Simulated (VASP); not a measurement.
# La (Pm-3m) in VASP: settings compared

La is run at these levels: PBE, r2SCAN; tasks: electric field gradients.

Everything below comes from runs of VASP 6.6.1. Logs are shortened: lines on timing, memory, paths and dates and some standing lists are left out, and cuts for length are marked.

### Step 1. The cell of the first run

The structure is cubic, space group Pm-3m (No. 221). The conventional cell has a = 3.318 Å, b = 3.318 Å, c = 3.318 Å, α = 90.00°, β = 90.00°, γ = 90.00°. Within 4.4 Å of La (site symmetry m-3m) lie 6 La at 3.32 Å.

This isn't the form of La at room conditions, which is double hcp.

### Step 2. Electric field gradients, PBE

INCAR

```
SYSTEM = La
ALGO     = Normal         ! electronic algorithm
EDIFF    = 1E-8           ! SCF threshold, eV
ENCUT    = 400            ! plane-wave cutoff, eV
GGA      = PE             ! functional
GGA_COMPAT= .FALSE.      
ISIF     = 2              ! what is computed and relaxed
ISMEAR   = -1             ! smearing method
LASPH    = .TRUE.         ! aspherical terms in the spheres
LCHARG   = .FALSE.        ! write CHGCAR
LEFG     = .TRUE.       
LMAXMIX  = 6              ! l up to which the mixer works
LREAL    = .FALSE.        ! projectors in reciprocal space
LWAVE    = .FALSE.        ! write WAVECAR
NBANDS   = 12             ! bands
NELM     = 200            ! most SCF steps
PREC     = Accurate       ! precision mode
SIGMA    = 0.05           ! smearing width, eV
```

KPOINTS

```
k-points
0
G
  11 11 11
  0 0 0
```

POSCAR

```
La
1.0
    3.3175402633      0.0000000000      0.0000000000
    0.0000000000      3.3175402633      0.0000000000
    0.0000000000      0.0000000000      3.3175402633
La
1
Direct
    0.0000000000      0.0000000000      0.0000000000
```

Potentials or basis: VASP PAW PBE potentials, release 64 (La).

The run is started by

```
$ cat potpaw_PBE.64/La/POTCAR > POTCAR
$ mpirun -np 1 vasp_std > vasp.out
```

OUTCAR:

```text
SYSTEM = La
   EDIFF = 1E-8
   ENCUT = 400
   GGA = PE
   ISIF = 2
   ISMEAR = -1
   LASPH = .TRUE.
   LREAL = .FALSE.
   NELM = 200
   PREC = Accurate

 ion  position               nearest neighbor table
   1  0.000  0.000  0.000-

  LATTYP: Found a simple cubic cell.
 ALAT       =     3.3175402633

  Lattice vectors:

 A1 = (   3.3175402633,   0.0000000000,   0.0000000000)
 A2 = (   0.0000000000,   3.3175402633,   0.0000000000)
 A3 = (   0.0000000000,   0.0000000000,   3.3175402633)

Analysis of symmetry for initial positions (statically):
=====================================================================
 Subroutine PRICEL returns:
 Original cell was already a primitive cell.

 Routine SETGRP: Setting up the symmetry group for a
 simple cubic supercell.

 Subroutine GETGRP returns: Found 48 space group operations
 (whereof 48 operations were pure point group operations)
 out of a pool of 48 trial point group operations.

The static configuration has the point symmetry O_h .

Analysis of symmetry for dynamics (positions and initial velocities):
=====================================================================
 Subroutine PRICEL returns:
 Original cell was already a primitive cell.

 Routine SETGRP: Setting up the symmetry group for a
 simple cubic supercell.

 Subroutine GETGRP returns: Found 48 space group operations
 (whereof 48 operations were pure point group operations)
 out of a pool of 48 trial point group operations.

The dynamic configuration has the point symmetry O_h .

 Subroutine INISYM returns: Found 48 space group operations
 (whereof 48 operations are pure point group operations),
 and found     1 'primitive' translations

----------------------------------------------------------------------------------------

                                     Primitive cell

  volume of cell :      36.5131

  direct lattice vectors                    reciprocal lattice vectors
     3.317540263  0.000000000  0.000000000     0.301428143  0.000000000  0.000000000
     0.000000000  3.317540263  0.000000000     0.000000000  0.301428143  0.000000000
     0.000000000  0.000000000  3.317540263     0.000000000  0.000000000  0.301428143

  length of vectors
     3.317540263  3.317540263  3.317540263     0.301428143  0.301428143  0.301428143

  position of ions in fractional coordinates (direct lattice)
     0.000000000  0.000000000  0.000000000

  ion indices of the primitive-cell ions
   primitive index   ion index
                 1           1

----------------------------------------------------------------------------------------

 KPOINTS: k-points

Automatic generation of k-mesh.
 Grid dimensions read from file:
 generate k-points for:   11   11   11

 Generating k-lattice:

  Cartesian coordinates                     Fractional coordinates (reciprocal lattice)
     0.027402558  0.000000000  0.000000000     0.090909091  0.000000000  0.000000000
     0.000000000  0.027402558  0.000000000     0.000000000  0.090909091  0.000000000
     0.000000000  0.000000000  0.027402558     0.000000000  0.000000000  0.090909091

  Length of vectors
     0.027402558  0.027402558  0.027402558

  Shift w.r.t. Gamma in fractional coordinates (k-lattice)
     0.000000000  0.000000000  0.000000000

 Subroutine IBZKPT returns following result:
 ===========================================

 Found     56 irreducible k-points:

 Following reciprocal coordinates:
            Coordinates               Weight
  0.000000  0.000000  0.000000      1.000000
  0.090909  0.000000  0.000000      6.000000
  0.181818  0.000000  0.000000      6.000000
  0.272727  0.000000  0.000000      6.000000
  0.363636  0.000000  0.000000      6.000000
  0.454545  0.000000  0.000000      6.000000
[... 16 lines left out ...]
  0.181818  0.090909  0.090909     24.000000
  0.272727  0.090909  0.090909     24.000000
 [... further k-points ...]
   k-points           NKPTS =     56   k-points in BZ     NKDIM =     56   number of bands    NBANDS=     12
   number of dos      NEDOS =    301   number of ions     NIONS =      1
   total plane-waves  NPLWV =  13824
   dimension x,y,z NGX =    24 NGY =   24 NGZ =   24
   dimension x,y,z NGXF=    48 NGYF=   48 NGZF=   48
   ions per type =               1
   NGX,Y,Z   is equivalent  to a cutoff of  12.03, 12.03, 12.03 a.u.
   NGXF,Y,Z  is equivalent  to a cutoff of  24.05, 24.05, 24.05 a.u.
 SYSTEM =  La
   PREC   = accura    normal or accurate (medium, high low for compatibility)
   ISTART =      0    job   : 0-new  1-cont  2-samecut
   ICHARG =      2    charge: 1-file 2-atom 10-const
   ISPIN  =      1    spin polarized calculation?
   LNONCOLLINEAR =      F non collinear calculations
   LSORBIT =      F    spin-orbit coupling
   LASPH  =      T    aspherical Exc in radial PAW
   ENCUT  =  400.0 eV  29.40 Ry    5.42 a.u.   5.41  5.41  5.41*2*pi/ulx,y,z
   NELM   =    200;   NELMIN=  2; NELMDL= -5     # of ELM steps
   EDIFF  = 0.1E-07   stopping-criterion for ELM
   LREAL  =      F    real-space projection
   EDIFFG = 0.1E-06   stopping-criterion for IOM
   NSW    =      0    number of steps for IOM
   IBRION =     -1    ionic relax: 0-MD 1-quasi-New 2-CG
   NFREE  =      0    steps in history (QN), initial steepest desc. (CG)
   ISIF   =      2    stress and relaxation
   ISYM   =      2    0-nonsym 1-usesym 2-fastsym
   POTIM  = 0.5000    time-step for ionic-motion
   TEBEG  =    0.0;   TEEND  =   0.0 temperature during run
   PSTRESS=    0.0 pullay stress
   NELECT =      11.0000    total number of electrons
   NUPDOWN=      -1.0000    fix difference up-down
   EMIN   =  10.00;   EMAX   =-10.00  energy-range for DOS
   EFERMI =   0.00;   METHOD = LEGACY
   ISMEAR =    -1;   SIGMA  =   0.05  broadening in eV -4-tet -1-fermi 0-gaus
   EFERMI_NEDOS =   21; number of points for ismear=-14 and -15
   IALGO  =     38    algorithm
   IMIX   =      4    mixing-type and parameters
     AMIX     =   0.40;   BMIX     =  1.00
     AMIX_MAG =   1.60;   BMIX_MAG =  1.00
  volume/ion in A,a.u.               =      36.51       246.40
  Fermi-wavevector in a.u.,A,eV,Ry     =   1.097462  2.073903 16.387170  1.204423
  Thomas-Fermi vector in A             =   2.233822
   LORBIT       =      0    0 simple, 1 ext, 2 COOP (PROOUT), +10 PAW based schemes
   GGA     = PE    functional components
   LHFCALC =     F    Hartree Fock is set to
   AEXX    =    0.0000 exact exchange contribution
   IVDW    =     0    specifies the selected vdW correction
   LEPSILON=     F    determine dielectric tensor
   LRPA    =     F    only Hartree local field effects (RPA)
 non-spin polarized calculation
  energy-cutoff  :      400.00
  volume of cell :       36.51
 maximum number of plane-waves:       691
 NGX is ok and might be reduce to    24
   NGX = 11   NGY = 11   NGZ = 11

 number of electron      11.0000002 magnetization

 Free energy of the ion-electron system (eV)
  ---------------------------------------------------
  ext. energy  EPLUGINS =         0.00000000
  ---------------------------------------------------
  free energy    TOTEN  =        -4.38145678 eV

  energy without entropy =       -4.36050196  energy(sigma->0) =       -4.37097937

 E-fermi :   7.8815     XC(G=0):  -9.5738

 val. band max:        7.8721789682   @ k =   0.4545   0.2727   0.0000
 cond. band min:       7.8885035012   @ k =   0.4545   0.4545   0.2727
 fundamental gap:      0.0163245330
 Fermi energy:         7.8814552875

 k-point     1 :       0.0000    0.0000    0.0000
  band No.  band energies     occupation
      1     -25.2187      2.00000
      2      -7.9245      2.00000
      3      -7.9245      2.00000
      4      -7.9245      2.00000
      5       5.0471      2.00000
      6       6.7577      2.00000
      7       6.7577      2.00000
      8       9.7829      0.00000
      9       9.7829      0.00000
     10       9.7829      0.00000
     11       9.9907      0.00000
     12       9.9907      0.00000

 k-point     2 :       0.0909    0.0000    0.0000
  band No.  band energies     occupation
      1     -25.2001      2.00000
      2      -8.1058      2.00000
      3      -7.9091      2.00000
      4      -7.9091      2.00000
      5       5.2431      2.00000
      6       6.8094      2.00000
      7       7.0227      2.00000
      8       9.7572      0.00000
      9       9.7925      0.00000
     10       9.7925      0.00000
     11       9.9523      0.00000
     12       9.9969      0.00000

 k-point     3 :       0.1818    0.0000    0.0000
  band No.  band energies     occupation
      1     -25.1498      2.00000
      2      -8.5622      2.00000
      3      -7.8673      2.00000
      4      -7.8673      2.00000
      5       5.6846      2.00000
      6       6.9562      2.00000
      7       7.8267      1.49864
      8       9.6810      0.00000
      9       9.8198      0.00000
     10       9.8198      0.00000
     11       9.8234      0.00000
     12      10.0186      0.00000
[... 286 lines left out ...]
 k-point    23 :       0.1818    0.0909    0.0909
  band No.  band energies     occupation
      1     -25.1132      2.00000
      2      -8.5262      2.00000
      3      -8.0373      2.00000
      4      -8.0194      2.00000
      5       6.1037      2.00000
      6       7.3462      1.99996
      7       7.9432      0.45057
      8       9.6170      0.00000
      9       9.6558      0.00000
     10       9.7972      0.00000
     11       9.8535      0.00000
     12      10.0778      0.00000

 k-point    24 :       0.2727    0.0909    0.0909
  band No.  band energies     occupation
      1     -25.0462      2.00000
      2      -9.0662      2.00000
      3      -7.9784      2.00000
      4      -7.9615      2.00000
      5       6.5921      2.00000
      6       7.5494      1.99739
      7       8.8632      0.00000
      8       9.4510      0.00000
      9       9.4602      0.00000
     10       9.8064      0.00000
     11       9.8954      0.00000
     12      10.1318      0.00000

 [... further k-points ...]

------------------------ aborting loop because EDIFF is reached ----------------------------------------

  FORCE on cell =-STRESS in cart. coord.  units (eV):
  Direction    XX          YY          ZZ          XY          YZ          ZX
  --------------------------------------------------------------------------------------
  -------------------------------------------------------------------------------------
  Total        0.0036156      0.0036156      0.0036156      0.0000000     -0.0000000      0.0000000
  in kB        0.1586506      0.1586506      0.1586506      0.0000000     -0.0000000      0.0000000
  external PRESSURE =       0.1586506 kB  Pullay stress =       0.0000000 kB

 VOLUME and BASIS-vectors are now :
 -----------------------------------------------------------------------------
  energy-cutoff  :      400.00
  volume of cell :       36.51
      direct lattice vectors                 reciprocal lattice vectors
     3.317540263  0.000000000  0.000000000     0.301428143  0.000000000  0.000000000
     0.000000000  3.317540263  0.000000000     0.000000000  0.301428143  0.000000000
     0.000000000  0.000000000  3.317540263     0.000000000  0.000000000  0.301428143

 POSITION                                       TOTAL-FORCE (eV/Angst)
 -----------------------------------------------------------------------------------
      0.00000      0.00000      0.00000         0.000000      0.000000      0.000000
 -----------------------------------------------------------------------------------
    total drift:                                0.000000      0.000000      0.000000

  FREE ENERGIE OF THE ION-ELECTRON SYSTEM (eV)
  ---------------------------------------------------
  free  energy   TOTEN  =        -4.3814567844 eV

  energy  without entropy=       -4.3605019633  energy(sigma->0) =       -4.37097937

 Electric field gradients (V/A^2)
---------------------------------------------------------------------
 ion       V_xx      V_yy      V_zz      V_xy      V_xz      V_yz
---------------------------------------------------------------------
   1       0.000    -0.000     0.000     0.000    -0.000    -0.000
---------------------------------------------------------------------

 Electric field gradients after diagonalization (V/A^2)
 (convention: |V_zz| > |V_xx| > |V_yy|)
----------------------------------------------------------------------
 ion       V_xx      V_yy      V_zz     asymmetry (V_yy - V_xx)/ V_zz
----------------------------------------------------------------------
   1       0.000    -0.000     0.000      -0.501
----------------------------------------------------------------------

           NMR quadrupolar parameters

 Cq : quadrupolar parameter    Cq=e*Q*V_zz/h
 eta: asymmetry parameters     (V_yy - V_xx)/ V_zz
 Q  : nuclear electric quadrupole moment in mb (millibarn)
----------------------------------------------------------------------
 ion       Cq(MHz)       eta       Q (mb)
----------------------------------------------------------------------
   1       0.000      -0.501       1.000
----------------------------------------------------------------------
```

Wall time 22 s (1 thread of Intel Xeon 8481C, shared host); peak memory 0.15 GiB.

Results:

```yaml
Free_energy: -4.3815 eV
Pressure: 0.0 GPa
Band_gap_on_the_k_mesh: zero (an odd number of electrons rules out a gap without spin polarisation)
Largest_electric_field_gradient_by_atom: under 0.05 V/Å² on every atom
```

Caveat: spin-orbit coupling is left out, which moves the levels of the heavy elements.

(Continued in part 2 of 2.)

The gap in the log of VASP goes by the Fermi energy; the results here count the filled bands.